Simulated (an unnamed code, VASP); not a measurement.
## TiPb3O in VASP and in the unnamed code

```
CELL_PARAMETERS angstrom
4.93383 0.00000 0.00000
0.00000 4.93383 0.00000
0.00000 0.00000 4.93383
ATOMIC_POSITIONS crystal
Ti 0.00000 0.00000 0.00000
Pb 0.00000 0.50000 0.50000
Pb 0.50000 0.50000 0.00000
Pb 0.50000 0.00000 0.50000
O 0.50000 0.50000 0.50000
```

Change from the starting cell: species swapped into the ZrBRh3 type (Pm-3m, No. 221).

Alike in both runs: functional PBE; k mesh 8 × 8 × 8; occupations gaussian, width 0.1 eV; collinear spin.

The unnamed code relaxed the structure, and its values are those at the end. VASP's run is a single point on that final structure, the one shown.

|  | VASP | unnamed code |
| --- | --- | --- |
| version | VASP 6.6.1 | unnamed code |
| potentials or method | VASP PAW PBE potentials, release 64 (Ti_sv, Pb_d, O) | scalar-relativistic, plane waves, PAW |
| plane-wave cutoff (eV) | 520 | 420 |
| valence electrons in the cell | 60 | 60 |

|  | VASP | unnamed code | unnamed code less VASP |
| --- | --- | --- | --- |
| gap on the k mesh at the Fermi level (eV) | none | none | - |
| pressure (GPa) | -1.0 | 0.0 | +1.00 |
| net moment per atom (μB) | 0.00 | 0.25 | +0.252 |
| size of the moment on the site where the two differ most (μB) | 0.00 | 1.23 | +1.232 |

The net moments are unlike, so the other rows may belong to different states. Site moments also hang on the region over which each program counts them. A gap of «none» marks a metal or a gap that the smearing closes.

Spin-orbit coupling is off throughout.

Time and hardware:

- unnamed code: 90 s of wall time on 1 thread of an Intel Xeon Platinum 8488C (Sapphire Rapids), started by `dft run input.yaml --threads 1 --pin off --max-ram 2560MiB --backend cpu --events-out ev --progress --plain --runs-dir out`.

Each run was timed once on a host shared with other jobs, which can slow it. The unnamed code's time covers its whole relaxation, of 4 steps. The unnamed code was a development build.
